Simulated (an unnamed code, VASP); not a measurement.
# Li2SiS3: VASP beside the unnamed code

INCAR

```
SYSTEM = Li2SiS3
  PREC = Accurate
  ENCUT = 600
  EDIFF = 1E-6
  ISMEAR = 0
  SIGMA = 0.1
  LREAL = .False.
  LASPH = .True.
  NELM = 60
  ALGO = Normal
  ISIF = 3
  LWAVE = .False.
  LCHARG = .False.
  GGA = PE
  IBRION = 2
  NSW = 90
  EDIFFG = -0.04
```

Contents of KPOINTS:

```
regular mesh
0
Gamma
  6 6 4
  0 0 0
```

The input POSCAR:

```
Li2SiS3
1.0
    4.6067584900      0.0000000000      0.0000000000
   -2.3033792400      3.9895698800      0.0000000000
    0.0000000000      0.0000000000      7.1361053400
Li Si S
2 1 3
Direct
    0.3333333300      0.6666666700      0.0000000000
    0.6666666700      0.3333333300      0.0000000000
    0.0000000000      0.0000000000      0.5000000000
    0.5000000000      0.0000000000      0.5000000000
    0.0000000000      0.5000000000      0.5000000000
    0.5000000000      0.5000000000      0.5000000000
```

Input for the unnamed code:

```yaml
crystal:
  lattice:
    - [4.60675849, 0.0, 0.0]
    - [-2.30337924, 3.98956988, 0.0]
    - [0.0, 0.0, 7.13610534]
  atoms:
    - { symbol: Li, position: [0.33333333, 0.66666667, 0.0] }
    - { symbol: Li, position: [0.66666667, 0.33333333, 0.0] }
    - { symbol: Si, position: [0.0, 0.0, 0.5] }
    - { symbol: S, position: [0.5, 0.0, 0.5] }
    - { symbol: S, position: [0.0, 0.5, 0.5] }
    - { symbol: S, position: [0.5, 0.5, 0.5] }
basis:
  ecutwfc: 420
kpoints:
  mp_grid: { grid: [6, 6, 4] }
hamiltonian:
  xc: pbe
scf:
  occupations: { method: gaussian, width: 0.1 }
  lower_state_search: "off"
output:
  forces: true
  stress: true
  eigenvalues: true
relax:
  adjacent_minimum: "off"
  f_tol: 0.04
  max_steps: 70
  cell: { stress_tol: 0.4 }
```

Alike in both runs: task relaxation of cell and atoms; functional PBE; k mesh 6 × 6 × 4; occupations gaussian, width 0.1 eV; no spin polarisation.

```csv
,VASP,unnamed code
version,VASP 6.6.1,unnamed code
potentials or method,"VASP PAW PBE potentials, release 64 (Li_sv, Si, S), cutoff 600 eV","scalar-relativistic, plane waves, PAW"
valence electrons in the cell,28,28
```

VASP gave:

* gap on the k mesh at the Fermi level, each at its own relaxed structure (eV): none
* relaxed volume (Å³/atom): 17.36
* relaxed cell length with the largest relative difference (Å): 5.592

**Question.** Which values does the unnamed code return?

**Answer.** gap on the k mesh at the Fermi level, each at its own relaxed structure (eV): none; relaxed volume (Å³/atom): 17.37; relaxed cell length with the largest relative difference (Å): 5.596.

A gap of «none» marks a metal or a gap that the smearing closes.

Noted on VASP's run: the cutoff is short for stress, so the pressure is rough; the volume moved by over 15 %.

How long it took:

|  | VASP | unnamed code |
| --- | --- | --- |
| wall time | not given | 106 s |
| run on | 1 core | 1 thread |
| processor | Intel Xeon 8259CL | Arm Neoverse N1 |
| launch command | `mpirun -np 1 vasp_std > vasp.out` | `dft run input.yaml --threads 1 --pin off --max-ram 2048MiB --backend cpu --events-out ev --progress --plain --runs-dir out` |

Each run was timed once on a host shared with other jobs, which can slow it. The unnamed code's time covers its whole relaxation, of 15 steps. The unnamed code was a development build. These times show the scale of the cost.
